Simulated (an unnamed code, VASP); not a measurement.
Zr2Si4GePd: VASP beside the unnamed code

```
CELL_PARAMETERS angstrom
4.86760 0.00000 0.00000
0.00000 4.86760 0.00000
0.00000 0.00000 5.63574
ATOMIC_POSITIONS crystal
Zr 0.50000 0.50000 0.50000
Zr 0.00000 0.00000 0.50000
Si 0.00000 0.50000 0.21961
Si 0.50000 0.00000 0.21961
Si 0.00000 0.50000 0.78039
Si 0.50000 0.00000 0.78039
Ge 0.50000 0.50000 0.00000
Pd 0.00000 0.00000 0.00000
```

Alike in both runs: task relaxation of cell and atoms; functional PBE; k mesh 6 × 6 × 6; occupations gaussian, width 0.1 eV; no spin polarisation.

|  | VASP | unnamed code |
| --- | --- | --- |
| version | VASP 6.6.1 | unnamed code |
| potentials or method | VASP PAW PBE potentials, release 64 (Zr_sv, Si, Ge_d, Pd) | scalar-relativistic, plane waves, PAW |
| plane-wave cutoff (eV) | 500 | 420 |
| valence electrons in the cell | 64 | 72 |

The unnamed code gave:

| Property | Result |
| --- | --- |
| gap on the k mesh at the Fermi level, each at its own relaxed structure (eV) | none |
| relaxed volume (Å³/atom) | 16.76 |
| relaxed length of the cell vector where the two differ most in proportion (Å) | 5.615 |

Problem. Estimate VASP's values.

Solution. gap on the k mesh at the Fermi level, each at its own relaxed structure (eV): none; relaxed volume (Å³/atom): 16.76; relaxed length of the cell vector where the two differ most in proportion (Å): 5.620.

A gap of «none» marks a metal or a gap that the smearing closes. VASP's potentials hold 64 valence electrons a cell and the unnamed code's 72, so a difference there can come from the potentials and not from the codes.

Time and hardware:

- unnamed code: 91 s of wall time on 1 thread of an Intel Xeon Platinum 8259CL (Skylake/Cascade Lake), started by `dft run input.yaml --threads 1 --pin off --max-ram 2560MiB --backend cpu --events-out ev --progress --plain --runs-dir out`.

Each run was timed once on a host shared with other jobs, which can slow it. The unnamed code's time covers its whole relaxation, of 4 steps. The unnamed code was a development build.
